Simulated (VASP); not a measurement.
# CuRu2 (Fm-3m) in VASP: single point with r2SCAN

Aim: the single point of CuRu2 with r2SCAN.

Program: VASP 6.6.1. These are calculated values, not measurements. Logs are shortened: lines on timing, memory, paths and dates and some standing lists are left out, and cuts for length are marked.

### Step 1. The cell of the first run

The structure is cubic, space group Fm-3m (No. 225). The conventional cell has a = 5.332 Å, b = 5.332 Å, c = 5.332 Å, α = 90.00°, β = 90.00°, γ = 90.00°. Cu (site symmetry m-3m) has 8 Ru at 2.31 Å within 3.1 Å. Ru (site symmetry -43m) has 4 Cu at 2.31 Å and 6 Ru at 2.67 Å within 3.1 Å.

### Step 2. Single point, r2SCAN

POSCAR

```
CuRu2
1.0
    0.0000000000      2.6660126658      2.6660126658
    2.6660126658      0.0000000000      2.6660126658
    2.6660126658      2.6660126658      0.0000000000
Cu Ru
1 2
Direct
    0.0000000000      0.0000000000      0.0000000000
    0.2500000000      0.2500000000      0.2500000000
    0.7500000000      0.7500000000      0.7500000000
```

INCAR.step1

```
PREC = Accurate
ENCUT = 660
ISMEAR = 0
SIGMA = 0.1
LREAL = F
LASPH = T
NELM = 120
NBANDS = 26
GGA = PE
ALGO = Normal
EDIFF = 1E-5
LWAVE = T
LCHARG = F
GGA_COMPAT = F
```

INCAR.step2

```
PREC = Accurate
ENCUT = 660
EDIFF = 1E-6
ISMEAR = 0
SIGMA = 0.1
LREAL = F
LASPH = T
NELM = 120
ALGO = Normal
ISIF = 2
LWAVE = F
LCHARG = F
METAGGA = R2SCAN
LMIXTAU = T
NBANDS = 26
ISTART = 1
GGA_COMPAT = F
```

KPOINTS

```
regular mesh
0
Gamma
  6 6 6
```

Potentials or basis: VASP PAW PBE potentials, release 64 (Cu, Ru_pv).

Run with:

```console
> cat potpaw_PBE.64/Cu/POTCAR potpaw_PBE.64/Ru_pv/POTCAR > POTCAR
> cp INCAR.step1 INCAR
> mpirun -np 1 vasp_std > vasp.out
> cp INCAR.step2 INCAR
> mpirun -np 1 vasp_std > vasp.out
```

OUTCAR:

```text
PREC = Accurate
   ENCUT = 660
   EDIFF = 1E-6
   ISMEAR = 0
   LREAL = F
   LASPH = T
   NELM = 120
   ISIF = 2
   METAGGA = R2SCAN
   ISTART = 1

 ion  position               nearest neighbor table
   1  0.000  0.000  0.000-   3 2.31   3 2.31   3 2.31   2 2.31   2 2.31   2 2.31   3 2.31   2 2.31

   2  0.250  0.250  0.250-   1 2.31   1 2.31   1 2.31   1 2.31   3 2.67   3 2.67   3 2.67   3 2.67
                             3 2.67   3 2.67
   3  0.750  0.750  0.750-   1 2.31   1 2.31   1 2.31   1 2.31   2 2.67   2 2.67   2 2.67   2 2.67
                             2 2.67   2 2.67

  LATTYP: Found a face centered cubic cell.
 ALAT       =     5.3320253316

  Lattice vectors:

 A1 = (   0.0000000000,   2.6660126658,   2.6660126658)
 A2 = (   2.6660126658,   0.0000000000,   2.6660126658)
 A3 = (   2.6660126658,   2.6660126658,   0.0000000000)

Analysis of symmetry for initial positions (statically):
=====================================================================
 Subroutine PRICEL returns:
 Original cell was already a primitive cell.

 Routine SETGRP: Setting up the symmetry group for a
 face centered cubic supercell.

 Subroutine GETGRP returns: Found 48 space group operations
 (whereof 48 operations were pure point group operations)
 out of a pool of 48 trial point group operations.

The static configuration has the point symmetry O_h .

Analysis of symmetry for dynamics (positions and initial velocities):
=====================================================================
 Subroutine PRICEL returns:
 Original cell was already a primitive cell.

 Routine SETGRP: Setting up the symmetry group for a
 face centered cubic supercell.

 Subroutine GETGRP returns: Found 48 space group operations
 (whereof 48 operations were pure point group operations)
 out of a pool of 48 trial point group operations.

The dynamic configuration has the point symmetry O_h .

 Subroutine INISYM returns: Found 48 space group operations
 (whereof 48 operations are pure point group operations),
 and found     1 'primitive' translations

----------------------------------------------------------------------------------------

                                     Primitive cell

  volume of cell :      37.8980

  direct lattice vectors                    reciprocal lattice vectors
     0.000000000  2.666012666  2.666012666    -0.187545996  0.187545996  0.187545996
     2.666012666  0.000000000  2.666012666     0.187545996 -0.187545996  0.187545996
     2.666012666  2.666012666  0.000000000     0.187545996  0.187545996 -0.187545996

  length of vectors
     3.770311269  3.770311269  3.770311269     0.324839193  0.324839193  0.324839193

  position of ions in fractional coordinates (direct lattice)
     0.000000000  0.000000000  0.000000000
     0.250000000  0.250000000  0.250000000
     0.750000000  0.750000000  0.750000000

  ion indices of the primitive-cell ions
   primitive index   ion index
                 1           1
                 2           2
                 3           3

----------------------------------------------------------------------------------------

 KPOINTS: regular mesh

Automatic generation of k-mesh.
 Grid dimensions read from file:
 generate k-points for:    6    6    6

 Generating k-lattice:

  Cartesian coordinates                     Fractional coordinates (reciprocal lattice)
    -0.031257666  0.031257666  0.031257666     0.166666667  0.000000000  0.000000000
     0.031257666 -0.031257666  0.031257666     0.000000000  0.166666667  0.000000000
     0.031257666  0.031257666 -0.031257666     0.000000000  0.000000000  0.166666667

  Length of vectors
     0.054139866  0.054139866  0.054139866

  Shift w.r.t. Gamma in fractional coordinates (k-lattice)
     0.000000000  0.000000000  0.000000000

 Subroutine IBZKPT returns following result:
 ===========================================

 Found     16 irreducible k-points:

 Following reciprocal coordinates:
            Coordinates               Weight
  0.000000  0.000000  0.000000      1.000000
  0.166667  0.000000  0.000000      8.000000
  0.333333  0.000000  0.000000      8.000000
  0.500000  0.000000  0.000000      4.000000
  0.166667  0.166667  0.000000      6.000000
  0.333333  0.166667  0.000000     24.000000
[... 8 lines left out ...]
 -0.333333  0.333333  0.166667     24.000000
 -0.333333  0.500000  0.166667     12.000000
   k-points           NKPTS =     16   k-points in BZ     NKDIM =     16   number of bands    NBANDS=     26
   number of dos      NEDOS =    301   number of ions     NIONS =      3
   total plane-waves  NPLWV =  32768
   dimension x,y,z NGX =    32 NGY =   32 NGZ =   32
   dimension x,y,z NGXF=    64 NGYF=   64 NGZF=   64
   ions per type =               1   2
   NGX,Y,Z   is equivalent  to a cutoff of  14.11, 14.11, 14.11 a.u.
   NGXF,Y,Z  is equivalent  to a cutoff of  28.22, 28.22, 28.22 a.u.
 SYSTEM =  unknown system
   PREC   = accura    normal or accurate (medium, high low for compatibility)
   ISTART =      1    job   : 0-new  1-cont  2-samecut
   ICHARG =      0    charge: 1-file 2-atom 10-const
   ISPIN  =      1    spin polarized calculation?
   LNONCOLLINEAR =      F non collinear calculations
   LSORBIT =      F    spin-orbit coupling
   LASPH  =      T    aspherical Exc in radial PAW
   ENCUT  =  660.0 eV  48.51 Ry    6.96 a.u.   7.90  7.90  7.90*2*pi/ulx,y,z
   NELM   =    120;   NELMIN=  2; NELMDL=  0     # of ELM steps
   EDIFF  = 0.1E-05   stopping-criterion for ELM
   LREAL  =      F    real-space projection
   EDIFFG = 0.1E-04   stopping-criterion for IOM
   NSW    =      0    number of steps for IOM
   IBRION =     -1    ionic relax: 0-MD 1-quasi-New 2-CG
   NFREE  =      0    steps in history (QN), initial steepest desc. (CG)
   ISIF   =      2    stress and relaxation
   ISYM   =      2    0-nonsym 1-usesym 2-fastsym
   POTIM  = 0.5000    time-step for ionic-motion
   TEBEG  =    0.0;   TEEND  =   0.0 temperature during run
   PSTRESS=    0.0 pullay stress
   NELECT =      39.0000    total number of electrons
   NUPDOWN=      -1.0000    fix difference up-down
   EMIN   =  10.00;   EMAX   =-10.00  energy-range for DOS
   EFERMI =   0.00;   METHOD = LEGACY
   ISMEAR =     0;   SIGMA  =   0.10  broadening in eV -4-tet -1-fermi 0-gaus
   EFERMI_NEDOS =   21; number of points for ismear=-14 and -15
   IALGO  =     38    algorithm
   IMIX   =      4    mixing-type and parameters
     AMIX     =   0.40;   BMIX     =  1.00
     AMIX_MAG =   1.60;   BMIX_MAG =  1.00
  volume/ion in A,a.u.               =      12.63        85.25
  Fermi-wavevector in a.u.,A,eV,Ry     =   1.652815  3.123367 37.168346  2.731796
  Thomas-Fermi vector in A             =   2.741359
   LORBIT       =      0    0 simple, 1 ext, 2 COOP (PROOUT), +10 PAW based schemes
   METAGGA = R2SCAN    functional components
   LHFCALC =     F    Hartree Fock is set to
   AEXX    =    0.0000 exact exchange contribution
   IVDW    =     0    specifies the selected vdW correction
   LEPSILON=     F    determine dielectric tensor
   LRPA    =     F    only Hartree local field effects (RPA)
 non-spin polarized calculation
 Gauss-broadening in eV      SIGMA  =   0.10
  energy-cutoff  :      660.00
  volume of cell :       37.90
 maximum number of plane-waves:      1476
   NGX = 15   NGY = 15   NGZ = 15

 number of electron      38.9999991 magnetization

 Free energy of the ion-electron system (eV)
  ---------------------------------------------------
  ext. energy  EPLUGINS =         0.00000000
  ---------------------------------------------------
  free energy    TOTEN  =       -57.75912612 eV

  energy without entropy =      -57.73615893  energy(sigma->0) =      -57.74764253

 E-fermi :  11.4879     XC(G=0): -14.8594

 val. band max:       11.4787745945   @ k =  -0.1667   0.1667   0.0000
 cond. band min:      11.5093017277   @ k =   0.5000   0.1667   0.0000
 fundamental gap:      0.0305271332
 Fermi energy:        11.4878783380

 k-point     1 :       0.0000    0.0000    0.0000
  band No.  band energies     occupation
      1     -32.8414      2.00000
      2     -32.8414      2.00000
      3     -32.8414      2.00000
      4     -32.3209      2.00000
      5     -32.3209      2.00000
      6     -32.3209      2.00000
[... 18 lines left out ...]
     25      20.6710      0.00000
     26      22.3709      0.00000

 k-point     2 :       0.1667    0.0000    0.0000
  band No.  band energies     occupation
      1     -32.8112      2.00000
      2     -32.8087      2.00000
      3     -32.8087      2.00000
      4     -32.3664      2.00000
      5     -32.3581      2.00000
      6     -32.3581      2.00000
[... 18 lines left out ...]
     25      20.6305      0.00000
     26      21.5339      0.00000

 k-point     3 :       0.3333    0.0000    0.0000
  band No.  band energies     occupation
      1     -32.7289      2.00000
      2     -32.7178      2.00000
      3     -32.7178      2.00000
      4     -32.4787      2.00000
      5     -32.4579      2.00000
      6     -32.4579      2.00000
[... 18 lines left out ...]
     25      20.6319      0.00000
     26      22.6338      0.00000

 k-point     4 :       0.5000    0.0000    0.0000
  band No.  band energies     occupation
      1     -32.6191      2.00000
      2     -32.6035      2.00000
      3     -32.5922      2.00000
      4     -32.5922      2.00000
      5     -32.5880      2.00000
      6     -32.5880      2.00000
[... 18 lines left out ...]
     25      20.6301      0.00000
     26      22.5302      0.00000

 k-point     5 :       0.1667    0.1667    0.0000
  band No.  band energies     occupation
      1     -32.8589      2.00000
      2     -32.8589      2.00000
      3     -32.6863      2.00000
      4     -32.4974      2.00000
      5     -32.3074      2.00000
      6     -32.3074      2.00000
[... 18 lines left out ...]
     25      20.6299      0.00000
     26      21.5385      0.00000

 k-point     6 :       0.3333    0.1667    0.0000
  band No.  band energies     occupation
      1     -32.8420      2.00000
      2     -32.8385      2.00000
      3     -32.6605      2.00000
      4     -32.5374      2.00000
      5     -32.3376      2.00000
      6     -32.3341      2.00000
[... 195 lines left out ...]
 k-point    13 :       0.5000    0.5000    0.0000
  band No.  band energies     occupation
      1     -33.0068      2.00000
      2     -32.9109      2.00000
      3     -32.9109      2.00000
      4     -32.2665      2.00000
      5     -32.2665      2.00000
      6     -32.2047      2.00000
[... 18 lines left out ...]
     25      16.4723      0.00000
     26      20.6305      0.00000

 k-point    14 :       0.5000    0.3333    0.1667
  band No.  band energies     occupation
      1     -32.9163      2.00000
      2     -32.8188      2.00000
      3     -32.7372      2.00000
      4     -32.4482      2.00000
      5     -32.3841      2.00000
      6     -32.2652      2.00000
[... 18 lines left out ...]
     25      18.7487      0.00000
     26      20.6305      0.00000

 k-point    15 :      -0.3333    0.3333    0.1667
  band No.  band energies     occupation
      1     -32.9167      2.00000
      2     -32.9047      2.00000
      3     -32.5959      2.00000
      4     -32.5940      2.00000
      5     -32.2873      2.00000
      6     -32.2808      2.00000
[... 18 lines left out ...]
     25      17.5884      0.00000
     26      20.6303      0.00000

 k-point    16 :      -0.3333    0.5000    0.1667
  band No.  band energies     occupation
      1     -32.9838      2.00000
      2     -32.9343      2.00000
      3     -32.7540      2.00000
      4     -32.4319      2.00000
      5     -32.2515      2.00000
      6     -32.2199      2.00000
[... 18 lines left out ...]
     25      16.4535      0.00000
     26      20.6300      0.00000

------------------------ aborting loop because EDIFF is reached ----------------------------------------

  FORCE on cell =-STRESS in cart. coord.  units (eV):
  Direction    XX          YY          ZZ          XY          YZ          ZX
  --------------------------------------------------------------------------------------
  -------------------------------------------------------------------------------------
  Total       11.1360358     11.1360358     11.1360358     -0.0000000      0.0000000      0.0000000
  in kB      470.7871287    470.7871287    470.7871287     -0.0000000      0.0000000      0.0000000
  external PRESSURE =     470.7871287 kB  Pullay stress =       0.0000000 kB

 VOLUME and BASIS-vectors are now :
 -----------------------------------------------------------------------------
  energy-cutoff  :      660.00
  volume of cell :       37.90
      direct lattice vectors                 reciprocal lattice vectors
     0.000000000  2.666012666  2.666012666    -0.187545996  0.187545996  0.187545996
     2.666012666  0.000000000  2.666012666     0.187545996 -0.187545996  0.187545996
     2.666012666  2.666012666  0.000000000     0.187545996  0.187545996 -0.187545996

 POSITION                                       TOTAL-FORCE (eV/Angst)
 -----------------------------------------------------------------------------------
      0.00000      0.00000      0.00000        -0.000000     -0.000000      0.000000
      1.33301      1.33301      1.33301        -0.000000     -0.000000     -0.000000
      3.99902      3.99902      3.99902         0.000000      0.000000      0.000000
 -----------------------------------------------------------------------------------
    total drift:                                0.000000     -0.000000      0.000000

  FREE ENERGIE OF THE ION-ELECTRON SYSTEM (eV)
  ---------------------------------------------------
  free  energy   TOTEN  =       -57.7591261236 eV

  energy  without entropy=      -57.7361589280  energy(sigma->0) =      -57.74764253
```

Wall time 79 s (1 thread of Intel Xeon (Emerald Rapids), shared host); peak memory 0.19 GiB.

Results:

- Free energy: -57.7591 eV
- Pressure: 47.1 GPa
- Band gap on the k mesh: zero (an odd number of electrons rules out a gap without spin polarisation)

Levels at points of the mesh, in eV from the Fermi level:
| k point | band 17 | band 18 | band 19 | band 20 | band 21 | band 22 | band 23 | band 24 |
| --- | --- | --- | --- | --- | --- | --- | --- | --- |
| (0.00, 0.00, 0.00) | -2.36 | 1.19 | 1.19 | 1.19 | 2.60 | 2.60 | 9.14 | 9.14 |
| (0.50, 0.00, 0.00) | -1.62 | -1.35 | -1.35 | -0.50 | -0.21 | -0.21 | 1.49 | 9.14 |
| (0.50, 0.50, 0.00) | -1.73 | -0.63 | 0.30 | 0.30 | 0.88 | 2.45 | 2.89 | 2.89 |

Caveat: the cell stands under pressure; the PAW data sets were made with another functional, which shifts forces and pressure a little.

The gap in the log of VASP goes by the Fermi energy; the results here count the filled bands.